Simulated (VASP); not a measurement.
# SnSe2 (R-3m) in VASP: G0W0 quasiparticle levels with LDA

Aim: the G0W0 quasiparticle levels of SnSe2 with LDA.

All numbers are computed with VASP 6.6.1; they aren't measurements. Logs are shortened: lines on timing, memory, paths and dates and some standing lists are left out, and cuts for length are marked.

**1. The cell of the first run**

The structure is trigonal, space group R-3m (No. 166). Conventional cell: a = 3.825 Å, b = 3.825 Å, c = 19.005 Å, α = 90.00°, β = 90.00°, γ = 120.00°. Within 3.6 Å of Sn (site symmetry -3m) lie 6 Se at 2.71 Å. Se (site symmetry 3m) has 3 Sn at 2.71 Å within 3.6 Å.

**2. G0W0 quasiparticle levels, LDA**

Contents of POSCAR:

```
SnSe2
1.0
    1.9122916090      1.1040620752      6.3350940106
   -1.9122916090      1.1040620752      6.3350940106
    0.0000000000     -2.2081241505      6.3350940106
Sn Se
1 2
Direct
    0.0000000000      0.0000000000      0.0000000000
    0.2505568934      0.2505568934      0.2505568934
    0.7494431066      0.7494431066      0.7494431066
```

Contents of INCAR.step1:

```
PREC = Accurate ; ENCUT = 500
EDIFF = 1E-8 ; ISMEAR = 0
SIGMA = 0.01 ; LREAL = F
LASPH = T ; NELM = 60
ALGO = Normal ; LWAVE = T
LCHARG = F ; GGA = CA
```

Contents of INCAR.step2:

```
PREC = Accurate ; ENCUT = 500
EDIFF = 1E-8 ; ISMEAR = 0
SIGMA = 0.01 ; LREAL = F
LASPH = T ; NELM = 1
ALGO = Exact ; LWAVE = T
LCHARG = F ; GGA = CA
NBANDS = 119 ; LOPTICS = T
ISTART = 1
```

Contents of INCAR.step3:

```
PREC = Accurate ; ENCUT = 500
EDIFF = 1E-8 ; ISMEAR = 0
SIGMA = 0.01 ; LREAL = F
LASPH = T ; ALGO = EVGW0
LWAVE = F ; LCHARG = F
GGA = CA ; NELMGW = 1
NBANDS = 119 ; ENCUTGW = 60.0
NOMEGA = 48 ; PRECFOCK = Fast
ISTART = 1 ; NBANDSGW = 21
```

Contents of KPOINTS:

```
Automatic mesh
0
Gamma
  2 2 2
```

Potentials or basis: VASP PAW LDA potentials, release 64 (Sn_d_GW, Se_GW).

Run with:

```
> cat potpaw_LDA.64/Sn_d_GW/POTCAR potpaw_LDA.64/Se_GW/POTCAR > POTCAR
> cp INCAR.step1 INCAR
> mpirun -np 1 vasp_std > vasp.out
> cp INCAR.step2 INCAR
> mpirun -np 1 vasp_std > vasp.out
> cp INCAR.step3 INCAR
> mpirun -np 1 vasp_std > vasp.out
```

OUTCAR:

```text
PREC = Accurate
   ENCUT = 500
   EDIFF = 1E-8
   ISMEAR = 0
   LREAL = F
   LASPH = T
   GGA = CA
   NELMGW = 1
   ENCUTGW = 60.0
   PRECFOCK = Fast
   ISTART = 1

 ion  position               nearest neighbor table
   1  0.000  0.000  0.000-   3 2.71   3 2.71   2 2.71   2 2.71   3 2.71   2 2.71
   2  0.251  0.251  0.251-   1 2.71   1 2.71   1 2.71
   3  0.749  0.749  0.749-   1 2.71   1 2.71   1 2.71

  LATTYP: Found a trigonal (rhomboedric) cell.
 ALAT       =     6.7088917406
 COS(alpha) =     0.8375062480

  Lattice vectors:

 A1 = (   1.9122916090,   1.1040620752,   6.3350940106)
 A2 = (  -1.9122916090,   1.1040620752,   6.3350940106)
 A3 = (   0.0000000000,  -2.2081241505,   6.3350940106)

Analysis of symmetry for initial positions (statically):
=====================================================================
 Subroutine PRICEL returns:
 Original cell was already a primitive cell.

 Routine SETGRP: Setting up the symmetry group for a
 trigonal (rhombohedral) supercell.

 Subroutine GETGRP returns: Found 12 space group operations
 (whereof 12 operations were pure point group operations)
 out of a pool of 12 trial point group operations.

The static configuration has the point symmetry D_3d.

Analysis of symmetry for dynamics (positions and initial velocities):
=====================================================================
 Subroutine PRICEL returns:
 Original cell was already a primitive cell.

 Routine SETGRP: Setting up the symmetry group for a
 trigonal (rhombohedral) supercell.

 Subroutine GETGRP returns: Found 12 space group operations
 (whereof 12 operations were pure point group operations)
 out of a pool of 12 trial point group operations.

The dynamic configuration has the point symmetry D_3d.

 Subroutine INISYM returns: Found 12 space group operations
 (whereof 12 operations are pure point group operations),
 and found     1 'primitive' translations

----------------------------------------------------------------------------------------

                                     Primitive cell

  volume of cell :      80.2513

  direct lattice vectors                    reciprocal lattice vectors
     1.912291609  1.104062075  6.335094011     0.261466399  0.150957696  0.052616951
    -1.912291609  1.104062075  6.335094011    -0.261466399  0.150957696  0.052616951
[... 33 lines left out ...]

  Shift w.r.t. Gamma in fractional coordinates (k-lattice)
     0.000000000  0.000000000  0.000000000

 Subroutine IBZKPT returns following result:
 ===========================================

 Found      4 irreducible k-points:

 Following reciprocal coordinates:
            Coordinates               Weight
  0.000000  0.000000  0.000000      1.000000
  0.500000  0.000000  0.000000      3.000000
  0.500000  0.500000  0.000000      3.000000
  0.500000  0.500000  0.500000      1.000000
   k-points           NKPTS =      4   k-points in BZ     NKDIM =      8   number of bands    NBANDS=    119
   number of dos      NEDOS =    301   number of ions     NIONS =      3
   total plane-waves  NPLWV = 125000
   dimension x,y,z NGX =    50 NGY =   50 NGZ =   50
   dimension x,y,z NGXF=   100 NGYF=  100 NGZF=  100
   ions per type =               1   2
   NGX,Y,Z   is equivalent  to a cutoff of  12.39, 12.39, 12.39 a.u.
   NGXF,Y,Z  is equivalent  to a cutoff of  24.78, 24.78, 24.78 a.u.
 SYSTEM =  unknown system
   PREC   = accura    normal or accurate (medium, high low for compatibility)
   ISTART =      1    job   : 0-new  1-cont  2-samecut
   ICHARG =      0    charge: 1-file 2-atom 10-const
   ISPIN  =      1    spin polarized calculation?
   LNONCOLLINEAR =      F non collinear calculations
   LSORBIT =      F    spin-orbit coupling
   LASPH  =      T    aspherical Exc in radial PAW
   ENCUT  =  500.0 eV  36.75 Ry    6.06 a.u.  12.23 12.23 12.23*2*pi/ulx,y,z
   NELM   =     60;   NELMIN=  2; NELMDL=  0     # of ELM steps
   EDIFF  = 0.1E-07   stopping-criterion for ELM
   LREAL  =      F    real-space projection
   EDIFFG = 0.1E-06   stopping-criterion for IOM
   NSW    =      0    number of steps for IOM
   IBRION =     -1    ionic relax: 0-MD 1-quasi-New 2-CG
   NFREE  =      0    steps in history (QN), initial steepest desc. (CG)
   ISIF   =      0    stress and relaxation
   ISYM   =      3    0-nonsym 1-usesym 2-fastsym
   POTIM  = 0.5000    time-step for ionic-motion
   TEBEG  =    0.0;   TEEND  =   0.0 temperature during run
   PSTRESS=    0.0 pullay stress
   NELECT =      26.0000    total number of electrons
   NUPDOWN=      -1.0000    fix difference up-down
   EMIN   =  10.00;   EMAX   =-10.00  energy-range for DOS
   EFERMI =   0.00;   METHOD = LEGACY
   ISMEAR =     0;   SIGMA  =   0.01  broadening in eV -4-tet -1-fermi 0-gaus
   EFERMI_NEDOS =   21; number of points for ismear=-14 and -15
   IALGO  =     38    algorithm
   IMIX   =      4    mixing-type and parameters
     AMIX     =   0.40;   BMIX     =  1.00
     AMIX_MAG =   1.60;   BMIX_MAG =  1.00
  volume/ion in A,a.u.               =      26.75       180.52
  Fermi-wavevector in a.u.,A,eV,Ry     =   1.124386  2.124781 17.201072  1.264243
  Thomas-Fermi vector in A             =   2.261057
   LORBIT       =      0    0 simple, 1 ext, 2 COOP (PROOUT), +10 PAW based schemes
   GGA     = CA    functional components
   LHFCALC =     T    Hartree Fock is set to
   PRECFOCK=fast      Normal, Fast or Accurate (Low or Medium for compatibility)
   ENCUT4O =  -1.0   cutoff for four orbital integrals eV
   NKREDX  =     1    reduce k-point grid by
   NKREDY  =     1    reduce k-point grid by
   NKREDZ  =     1    reduce k-point grid by
   AEXX    =    1.0000 exact exchange contribution
   HFSCREEN=    0.0000 screening length (either q_TF or 0.3 A-1)
   HFSCREENC=   0.0000 screening length for correlation (either q_TF or 0.3 A-1)
   ENCUTFOCK=  -1.0 apply spherical cutoff to Coloumb kernel
   IVDW    =     0    specifies the selected vdW correction
   LEPSILON=     F    determine dielectric tensor
   LRPA    =     F    only Hartree local field effects (RPA)
   LRPAFORCE           =     F    calculate RPA forces
   ENCUTGW             =  60.0    cutoff for response function in eV
   ENCUTGWSOFT         =  48.0    soft cutoff for Coulomb kernel in GW response function in eV
   ENCUTLF             =  -1.0    cutoff for local field effects
   NELMGW              =     1    number of iterations in solving QP/BSE equation
   NELMHF              =     1    number of iterations in the inner HF iteration
   NKREDLFX            =     1    NKREDLFY  =   1   NKREDLFZ  =   1
 non-spin polarized calculation
 Gauss-broadening in eV      SIGMA  =   0.01
  energy-cutoff  :      500.00
  volume of cell :       80.25
 maximum number of plane-waves:      2036
 NGX is ok and might be reduce to    50
  NGX = 28; NGY = 28; NGZ = 28
   NGX = 25   NGY = 25   NGZ = 25
 maximum number of plane-waves:        93
 NGX is ok and might be reduce to    18

 QP shifts <psi_nk| G(iteration)W_0 |psi_nk>: iteration 1
 for sc-GW calculations column KS-energies equals QP-energies in previous step
 and V_xc(KS)=  KS-energies - (<T + V_ion + V_H > + <T+V_H+V_ion>^1  + <V_x>^1)

 k-point   1 :       0.0000    0.0000    0.0000
  band No.  KS-energies  QP-energies   sigma(KS)   V_xc(KS)     V^pw_x(r,r')   Z            occupation Imag(sigma)

      1     -18.2995     -20.3783     -20.4289     -17.4171     -26.9665       0.6903       2.0000       0.5441
      2     -18.2871     -20.4293     -20.5587     -17.4712     -27.1782       0.6938       2.0000       0.6044
      3     -18.2871     -20.4293     -20.5587     -17.4712     -27.1782       0.6938       2.0000       0.6044
      4     -18.2507     -20.3468     -20.4681     -17.4378     -27.0229       0.6917       2.0000       0.5452
      5     -18.2507     -20.3468     -20.4681     -17.4378     -27.0229       0.6917       2.0000       0.5452
      6     -10.6981     -10.6169     -12.1689     -12.2838     -19.5254       0.7068       2.0000       1.5611
[... 88 lines left out ...]
     20      11.8022      12.2112      -9.2752      -9.8092      -4.3558       0.7658       0.0000      -0.2928
     21      11.8022      12.2112      -9.2752      -9.8092      -4.3558       0.7658       0.0000      -0.2928
```

OUTCAR.step1:

```text
PREC = Accurate
   ENCUT = 500
   EDIFF = 1E-8
   ISMEAR = 0
   LREAL = F
[... 283 lines left out ...]
      0.00000      0.00000      0.00000         0.000000     -0.000000     -0.000000
      0.00000     -0.00000      4.76190         0.000000     -0.000000      0.424738
      0.00000     -0.00000     14.24338         0.000000      0.000000     -0.424738
 -----------------------------------------------------------------------------------
    total drift:                                0.000000      0.000000      0.000000

  FREE ENERGIE OF THE ION-ELECTRON SYSTEM (eV)
  ---------------------------------------------------
  free  energy   TOTEN  =       -11.6779356781 eV

  energy  without entropy=      -11.6779356781  energy(sigma->0) =      -11.67793568
```

OUTCAR.step2:

```text
PREC = Accurate
   ENCUT = 500
   EDIFF = 1E-8
   ISMEAR = 0
   LREAL = F
[... 650 lines left out ...]
     0.00000    56.31099    56.31099    57.79534    -0.00000    -0.00000    -0.00000
     1.01206    95.85197    95.85197   -93.55198    -0.00000     0.00000    -0.00000
     2.02412    26.92122    26.92122    12.28497    -0.00000    -0.00000    -0.00000
     3.03619   -39.95807   -39.95807     5.80922    -0.00000    -0.00000     0.00000
     4.04825    -3.75180    -3.75180    -5.75425    -0.00000     0.00000     0.00000
     5.06031   -15.59943   -15.59943     2.77444     0.00000    -0.00000     0.00000
[... 92 lines left out ...]
    99.18205     0.91952     0.91952     0.93443     0.00000     0.00000     0.00000
   100.19412     0.92153     0.92153     0.93614     0.00000     0.00000     0.00000
```

It took 6.3 min on 1 thread of Intel Xeon 8259CL, shared host; peak memory 0.79 GiB.

What came out:

| Property | Result |
| --- | --- |
| Band gap on the k mesh, mean-field level | 0.19 eV, indirect (least direct gap 0.31 eV) |
| Quasiparticle gap | 0.70 eV |
| Least direct quasiparticle gap | 0.74 eV |

Caveat: the k points lie up to 0.96 Å⁻¹ apart; bands, screening cutoff and mesh are small and nothing is extrapolated, so the quasiparticle values aren't converged; spin-orbit coupling is left out, which moves the levels of the heavy elements.
